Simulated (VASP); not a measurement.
Wanted: the native input for a VASP 6.6.1 run.

```yaml
Task: single point
Functional: PBE
Potentials_or_basis: VASP PAW PBE potentials, release 64 (S, Zn)
Cutoff: 500 eV
k_mesh: 8 × 8 × 8
Occupations: fermi-dirac, width 0.1 eV
Spin: no spin polarisation
Dipole_correction: no
Further_INCAR_settings: ALGO = Normal; EDIFF = 1e-06; NBANDS = 16
```

The structure of ZnS lies in POSCAR:

```
ZnS
1.0
    0.0000000000      2.7216188653      2.7216188653
    2.7216188653      0.0000000000      2.7216188653
    2.7216188653      2.7216188653      0.0000000000
S Zn
1 1
Direct
    0.0000000000      0.0000000000      0.0000000000
    0.2500000000      0.2500000000      0.2500000000
```

One way to write it, as run:

INCAR

```
ALGO = Normal ; EDIFF = 1E-6
ENCUT = 500 ; GGA = PE
GGA_COMPAT = False ; ISIF = 2
ISMEAR = -1 ; LASPH = True
LCHARG = False ; LREAL = False
LWAVE = False ; NBANDS = 16
NELM = 120 ; PREC = Accurate
SIGMA = 0.1
```

KPOINTS

```
k-points
0
Gamma
  8 8 8
```

Potentials or basis: VASP PAW PBE potentials, release 64 (S, Zn).

Run with:

```console
$ cat potpaw_PBE.64/S/POTCAR potpaw_PBE.64/Zn/POTCAR > POTCAR
$ mpirun -np 1 vasp_std > vasp.out
```

Results of the run:

| Quantity | Value |
| --- | --- |
| Pressure | 0.2 GPa |
| Band gap on the k mesh | 2.02 eV |

Run time: 19 s on 1 thread of Intel Xeon 8481C, on a shared host, peak memory 0.16 GiB.
